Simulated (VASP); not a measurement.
# Si (Pnna) in VASP: single point with LDA

Aim: the single point of Si with LDA.

All numbers are computed with VASP 6.6.1; they aren't measurements. Logs are shortened: lines on timing, memory, paths and dates and some standing lists are left out, and cuts for length are marked.

### 1 The cell of the first run

The structure is orthorhombic, space group Pnna (No. 52). The conventional cell has a = 6.585 Å, b = 6.289 Å, c = 3.802 Å, α = 90.00°, β = 90.00°, γ = 90.00°. Si (site symmetry 1) has 4 Si at 2.29 to 2.37 Å within 3.0 Å.

### 2 Single point, LDA (atoms displaced along a vibrational mode)

File INCAR:

```
SYSTEM = Si
PREC     = Accurate       ! precision mode
ENCUT    = 500            ! plane-wave cutoff, eV
EDIFF    = 1E-6           ! SCF threshold, eV
ISMEAR   = 0              ! smearing method
SIGMA    = 0.03           ! smearing width, eV
LREAL    = .False.        ! projectors in reciprocal space
LASPH    = .True.         ! aspherical terms in the spheres
NELM     = 120            ! most SCF steps
ALGO     = Normal         ! electronic algorithm
ISIF     = 2              ! what is computed and relaxed
LWAVE    = .False.        ! write WAVECAR
LCHARG   = .False.        ! write CHGCAR
NBANDS   = 26             ! bands
GGA_COMPAT= .False.
```

File KPOINTS:

```
Automatic mesh
0
Gamma
  10 6 6
  0 0 0
```

File POSCAR:

```
Si
1.0
   -3.8019755419      0.0000000000      0.0000000000
    0.0000000000      0.0000000000     -6.2891200223
    0.0000000000     -6.5852148077      0.0000000000
Si
8
Direct
    0.4934244711      0.9369667109      0.1666666667
    1.0065755289      0.9369667109      0.6666666667
    0.9934244711      0.4369667109      0.3333333333
    0.5065755289      0.4369667109      0.8333333333
    0.5065755289      0.5630332891      0.1666666667
    0.9934244711      0.5630332891      0.6666666667
    1.0065755289      0.0630332891      0.3333333333
    0.4934244711      0.0630332891      0.8333333333
```

Potentials or basis: VASP PAW LDA potentials, release 64 (Si).

Launch:

```console
$ cat potpaw_LDA.64/Si/POTCAR > POTCAR
$ mpirun -np 1 vasp_std > vasp.out
```

OUTCAR:

```text
SYSTEM = Si
   PREC = Accurate
   ENCUT = 500
   EDIFF = 1E-6
   ISMEAR = 0
   LREAL = .False.
   LASPH = .True.
   NELM = 120
   ISIF = 2

 ion  position               nearest neighbor table
   1  0.493  0.937  0.167-   7 2.29   8 2.33   5 2.35   7 2.37
   2  0.007  0.937  0.667-   8 2.29   7 2.33   6 2.35   8 2.37
   3  0.993  0.437  0.333-   5 2.29   6 2.33   7 2.35   5 2.37
   4  0.507  0.437  0.833-   6 2.29   5 2.33   8 2.35   6 2.37
   5  0.507  0.563  0.167-   3 2.29   4 2.33   1 2.35   3 2.37
   6  0.993  0.563  0.667-   4 2.29   3 2.33   2 2.35   4 2.37
   7  0.007  0.063  0.333-   1 2.29   2 2.33   3 2.35   1 2.37
   8  0.493  0.063  0.833-   2 2.29   1 2.33   4 2.35   2 2.37

  LATTYP: Found a simple orthorhombic cell.
 ALAT       =     3.8019755419
 B/A-ratio  =     1.6541716150
 C/A-ratio  =     1.7320508076

  Lattice vectors:

 A1 = (  -3.8019755419,   0.0000000000,   0.0000000000)
 A2 = (   0.0000000000,   0.0000000000,  -6.2891200223)
 A3 = (   0.0000000000,  -6.5852148077,   0.0000000000)

Analysis of symmetry for initial positions (statically):
=====================================================================
 Subroutine PRICEL returns:
 Original cell was already a primitive cell.

 Routine SETGRP: Setting up the symmetry group for a
 simple orthorhombic supercell.

 Subroutine GETGRP returns: Found  8 space group operations
 (whereof  2 operations were pure point group operations)
 out of a pool of  8 trial point group operations.

The static configuration has the point symmetry C_2 .
 The point group associated with its full space group is D_2h.

Analysis of symmetry for dynamics (positions and initial velocities):
=====================================================================
 Subroutine PRICEL returns:
 Original cell was already a primitive cell.

 Routine SETGRP: Setting up the symmetry group for a
 simple orthorhombic supercell.

 Subroutine GETGRP returns: Found  8 space group operations
 (whereof  2 operations were pure point group operations)
 out of a pool of  8 trial point group operations.

The dynamic configuration has the point symmetry C_2 .
 The point group associated with its full space group is D_2h.

 Subroutine INISYM returns: Found  8 space group operations
 (whereof  2 operations are pure point group operations),
 and found     1 'primitive' translations

----------------------------------------------------------------------------------------

                                     Primitive cell

  volume of cell :     157.4596

  direct lattice vectors                    reciprocal lattice vectors
    -3.801975542  0.000000000  0.000000000    -0.263021155  0.000000000  0.000000000
     0.000000000  0.000000000 -6.289120022     0.000000000  0.000000000 -0.159004757
     0.000000000 -6.585214808  0.000000000     0.000000000 -0.151855335  0.000000000

  length of vectors
     3.801975542  6.289120022  6.585214808     0.263021155  0.159004757  0.151855335

  position of ions in fractional coordinates (direct lattice)
     0.493424471  0.936966711  0.166666667
     0.006575529  0.936966711  0.666666667
     0.993424471  0.436966711  0.333333333
     0.506575529  0.436966711  0.833333333
     0.506575529  0.563033289  0.166666667
     0.993424471  0.563033289  0.666666667
     0.006575529  0.063033289  0.333333333
     0.493424471  0.063033289  0.833333333

  ion indices of the primitive-cell ions
   primitive index   ion index
                 1           1
                 2           2
                 3           3
                 4           4
                 5           5
                 6           6
                 7           7
                 8           8

----------------------------------------------------------------------------------------

 KPOINTS: Automatic mesh

Automatic generation of k-mesh.
 Grid dimensions read from file:
 generate k-points for:   10    6    6

 Generating k-lattice:

  Cartesian coordinates                     Fractional coordinates (reciprocal lattice)
    -0.026302116  0.000000000  0.000000000     0.100000000  0.000000000  0.000000000
     0.000000000  0.000000000 -0.026500793     0.000000000  0.166666667  0.000000000
     0.000000000 -0.025309222  0.000000000     0.000000000  0.000000000  0.166666667

  Length of vectors
     0.026302116  0.026500793  0.025309222

  Shift w.r.t. Gamma in fractional coordinates (k-lattice)
     0.000000000  0.000000000  0.000000000

 Subroutine IBZKPT returns following result:
 ===========================================

 Found     96 irreducible k-points:

 Following reciprocal coordinates:
            Coordinates               Weight
  0.000000  0.000000  0.000000      1.000000
  0.100000  0.000000  0.000000      2.000000
  0.200000  0.000000  0.000000      2.000000
  0.300000  0.000000  0.000000      2.000000
  0.400000  0.000000  0.000000      2.000000
  0.500000  0.000000  0.000000      1.000000
[... 16 lines left out ...]
  0.400000  0.500000  0.000000      2.000000
  0.500000  0.500000  0.000000      1.000000
 [... further k-points ...]
   k-points           NKPTS =     96   k-points in BZ     NKDIM =     96   number of bands    NBANDS=     26
   number of dos      NEDOS =    301   number of ions     NIONS =      8
   total plane-waves  NPLWV =  64512
   dimension x,y,z NGX =    28 NGY =   48 NGZ =   48
   dimension x,y,z NGXF=    56 NGYF=   96 NGZF=   96
   ions per type =               8
   NGX,Y,Z   is equivalent  to a cutoff of  12.24, 12.69, 12.12 a.u.
   NGXF,Y,Z  is equivalent  to a cutoff of  24.49, 25.38, 24.24 a.u.
 SYSTEM =  Si
   PREC   = accura    normal or accurate (medium, high low for compatibility)
   ISTART =      0    job   : 0-new  1-cont  2-samecut
   ICHARG =      2    charge: 1-file 2-atom 10-const
   ISPIN  =      1    spin polarized calculation?
   LNONCOLLINEAR =      F non collinear calculations
   LSORBIT =      F    spin-orbit coupling
   LASPH  =      T    aspherical Exc in radial PAW
   ENCUT  =  500.0 eV  36.75 Ry    6.06 a.u.   6.93 11.47 12.01*2*pi/ulx,y,z
   NELM   =    120;   NELMIN=  2; NELMDL= -5     # of ELM steps
   EDIFF  = 0.1E-05   stopping-criterion for ELM
   LREAL  =      F    real-space projection
   EDIFFG = 0.1E-04   stopping-criterion for IOM
   NSW    =      0    number of steps for IOM
   IBRION =     -1    ionic relax: 0-MD 1-quasi-New 2-CG
   NFREE  =      0    steps in history (QN), initial steepest desc. (CG)
   ISIF   =      2    stress and relaxation
   ISYM   =      2    0-nonsym 1-usesym 2-fastsym
   POTIM  = 0.5000    time-step for ionic-motion
   TEBEG  =    0.0;   TEEND  =   0.0 temperature during run
   PSTRESS=    0.0 pullay stress
   NELECT =      32.0000    total number of electrons
   NUPDOWN=      -1.0000    fix difference up-down
   EMIN   =  10.00;   EMAX   =-10.00  energy-range for DOS
   EFERMI =   0.00;   METHOD = LEGACY
   ISMEAR =     0;   SIGMA  =   0.03  broadening in eV -4-tet -1-fermi 0-gaus
   EFERMI_NEDOS =   21; number of points for ismear=-14 and -15
   IALGO  =     38    algorithm
   IMIX   =      4    mixing-type and parameters
     AMIX     =   0.40;   BMIX     =  1.00
     AMIX_MAG =   1.60;   BMIX_MAG =  1.00
  volume/ion in A,a.u.               =      19.68       132.82
  Fermi-wavevector in a.u.,A,eV,Ry     =   0.962502  1.818866 12.604582  0.926411
  Thomas-Fermi vector in A             =   2.091967
   LORBIT       =      0    0 simple, 1 ext, 2 COOP (PROOUT), +10 PAW based schemes
   GGA     = CA    functional components
   LHFCALC =     F    Hartree Fock is set to
   AEXX    =    0.0000 exact exchange contribution
   IVDW    =     0    specifies the selected vdW correction
   LEPSILON=     F    determine dielectric tensor
   LRPA    =     F    only Hartree local field effects (RPA)
 non-spin polarized calculation
 Gauss-broadening in eV      SIGMA  =   0.03
  energy-cutoff  :      500.00
  volume of cell :      157.46
 maximum number of plane-waves:      4028
 NGX is ok and might be reduce to    28

 number of electron      31.9999998 magnetization

 Free energy of the ion-electron system (eV)
  ---------------------------------------------------
  ext. energy  EPLUGINS =         0.00000000
  ---------------------------------------------------
  free energy    TOTEN  =       -47.53933956 eV

  energy without entropy =      -47.53933956  energy(sigma->0) =      -47.53933956

 E-fermi :   6.3433     XC(G=0):  -9.6660

 val. band max:        6.2126964406   @ k =   0.0000   0.0000   0.0000
 cond. band min:       6.4660592764   @ k =   0.0000   0.0000   0.0000
 fundamental gap:      0.2533628358
 Fermi energy:         6.3433416663

 k-point     1 :       0.0000    0.0000    0.0000
  band No.  band energies     occupation
      1      -6.1476      2.00000
      2      -3.9084      2.00000
      3      -3.8107      2.00000
      4      -2.3342      2.00000
      5      -1.4851      2.00000
      6      -1.1449      2.00000
[... 18 lines left out ...]
     25       9.8252      0.00000
     26      10.3644      0.00000

 k-point     2 :       0.1000    0.0000    0.0000
  band No.  band energies     occupation
      1      -6.0586      2.00000
      2      -3.8178      2.00000
      3      -3.7207      2.00000
      4      -2.3420      2.00000
      5      -1.3908      2.00000
      6      -1.0929      2.00000
[... 18 lines left out ...]
     25      10.1734      0.00000
     26      10.3420      0.00000

 k-point     3 :       0.2000    0.0000    0.0000
  band No.  band energies     occupation
      1      -5.7940      2.00000
      2      -3.5481      2.00000
      3      -3.4536      2.00000
      4      -2.4246      2.00000
      5      -1.1155      2.00000
      6      -0.9600      2.00000
[... 18 lines left out ...]
     25      10.7414      0.00000
     26      10.9566      0.00000

 k-point     4 :       0.3000    0.0000    0.0000
  band No.  band energies     occupation
      1      -5.3618      2.00000
      2      -3.1078      2.00000
      3      -3.0361      2.00000
      4      -2.7168      2.00000
      5      -0.9279      2.00000
      6      -0.6127      2.00000
[... 18 lines left out ...]
     25      11.0517      0.00000
     26      11.4396      0.00000

 k-point     5 :       0.4000    0.0000    0.0000
  band No.  band energies     occupation
      1      -4.7796      2.00000
      2      -3.3630      2.00000
      3      -2.5172      2.00000
      4      -2.3912      2.00000
      5      -1.2008      2.00000
      6      -0.8896      2.00000
[... 18 lines left out ...]
     25      11.2058      0.00000
     26      11.2651      0.00000

 k-point     6 :       0.5000    0.0000    0.0000
  band No.  band energies     occupation
      1      -4.0852      2.00000
      2      -4.0852      2.00000
      3      -1.8298      2.00000
      4      -1.8298      2.00000
      5      -1.6695      2.00000
      6      -1.6695      2.00000
[... 427 lines left out ...]
 k-point    21 :       0.2000    0.5000    0.0000
  band No.  band energies     occupation
      1      -4.9955      2.00000
      2      -4.9955      2.00000
      3      -2.9014      2.00000
      4      -2.9014      2.00000
      5      -1.1612      2.00000
      6      -1.1612      2.00000
[... 18 lines left out ...]
     25      10.3778      0.00000
     26      10.3786      0.00000

 k-point    22 :       0.3000    0.5000    0.0000
  band No.  band energies     occupation
      1      -4.5697      2.00000
      2      -4.5697      2.00000
      3      -2.6483      2.00000
      4      -2.6483      2.00000
      5      -1.2803      2.00000
      6      -1.2803      2.00000
[... 18 lines left out ...]
     25      10.4538      0.00000
     26      10.4538      0.00000

 k-point    23 :       0.4000    0.5000    0.0000
  band No.  band energies     occupation
      1      -4.0041      2.00000
      2      -4.0041      2.00000
      3      -2.7539      2.00000
      4      -2.7539      2.00000
      5      -1.1838      2.00000
      6      -1.1838      2.00000
[... 18 lines left out ...]
     25      10.3304      0.00000
     26      10.3304      0.00000

 k-point    24 :       0.5000    0.5000    0.0000
  band No.  band energies     occupation
      1      -3.4428      2.00000
      2      -3.4428      2.00000
      3      -3.2358      2.00000
      4      -3.2358      2.00000
      5      -0.7149      2.00000
      6      -0.7149      2.00000
[... 18 lines left out ...]
     25      10.6874      0.00000
     26      10.6910      0.00000

 [... further k-points ...]

------------------------ aborting loop because EDIFF is reached ----------------------------------------

  FORCE on cell =-STRESS in cart. coord.  units (eV):
  Direction    XX          YY          ZZ          XY          YZ          ZX
  --------------------------------------------------------------------------------------
  -------------------------------------------------------------------------------------
  Total        0.2487454      0.1783672      0.0719455      0.0000000      0.0000000     -0.0000000
  in kB        2.5310252      1.8149153      0.7320570      0.0000000      0.0000000     -0.0000000
  external PRESSURE =       1.6926658 kB  Pullay stress =       0.0000000 kB

 VOLUME and BASIS-vectors are now :
 -----------------------------------------------------------------------------
  energy-cutoff  :      500.00
  volume of cell :      157.46
      direct lattice vectors                 reciprocal lattice vectors
    -3.801975542  0.000000000  0.000000000    -0.263021155  0.000000000  0.000000000
     0.000000000  0.000000000 -6.289120022     0.000000000  0.000000000 -0.159004757
     0.000000000 -6.585214808  0.000000000     0.000000000 -0.151855335  0.000000000

 POSITION                                       TOTAL-FORCE (eV/Angst)
 -----------------------------------------------------------------------------------
     -1.87599     -1.09754     -5.89270        -0.609096      0.031431      0.026958
     -0.02500     -4.39014     -5.89270         0.609096      0.031431      0.026958
     -3.77698     -2.19507     -2.74814        -0.609096     -0.031431      0.026958
     -1.92599     -5.48768     -2.74814         0.609096     -0.031431      0.026958
     -1.92599     -1.09754     -3.54098         0.609096      0.031431     -0.026958
     -3.77698     -4.39014     -3.54098        -0.609096      0.031431     -0.026958
     -0.02500     -2.19507     -0.39642         0.609096     -0.031431     -0.026958
     -1.87599     -5.48768     -0.39642        -0.609096     -0.031431     -0.026958
 -----------------------------------------------------------------------------------
    total drift:                                0.000000     -0.000000      0.000000

  FREE ENERGIE OF THE ION-ELECTRON SYSTEM (eV)
  ---------------------------------------------------
  free  energy   TOTEN  =       -47.5393395594 eV

  energy  without entropy=      -47.5393395594  energy(sigma->0) =      -47.53933956
```

Wall time 4.8 min (1 thread of Oxide Virtual Turin-like, shared host); peak memory 0.32 GiB.

Results:

| Item | Value |
| --- | --- |
| Free energy | -47.5393 eV |
| Pressure | 0.2 GPa |
| Largest force | 0.611 eV/Å |
| Band gap on the k mesh | 0.25 eV |

Forces in eV/Å, atoms in the order of the input:
```
Si  -0.609  0.031  0.027
Si   0.609  0.031  0.027
Si  -0.609 -0.031  0.027
Si   0.609 -0.031  0.027
Si   0.609  0.031 -0.027
Si  -0.609  0.031 -0.027
Si   0.609 -0.031 -0.027
Si  -0.609 -0.031 -0.027
```

Levels at points of the mesh, in eV from the valence-band top:
```
           k point  band 13  band 14  band 15  band 16  band 17  band 18  band 19  band 20
(0.00, 0.00, 0.00)    -1.41    -0.35     0.00     0.00     0.25     0.99     1.88     1.94
(0.50, 0.00, 0.00)    -2.87    -2.87    -2.68    -2.68     1.18     1.18     3.71     3.71
(0.00, 0.50, 0.00)    -0.94    -0.94    -0.93    -0.93     0.79     0.79     1.53     1.53
(0.50, 0.50, 0.00)    -2.35    -2.35    -2.30    -2.30     1.65     1.65     1.81     1.81
(0.00, 0.00, 0.50)    -1.47    -1.47    -0.86    -0.86     0.92     0.92     2.85     2.85
(0.50, 0.00, 0.50)    -3.10    -3.10    -1.48    -1.48     0.27     0.27     2.29     2.29
(0.00, 0.50, 0.50)    -1.87    -1.87    -1.87    -1.87     1.42     1.42     1.42     1.42
(0.50, 0.50, 0.50)    -2.48    -2.48    -2.45    -2.45     0.79     0.79     0.81     0.81
```

Caveat: the cell differs from its parent crystal (atoms displaced along a vibrational mode). A k mesh can miss the band edges.
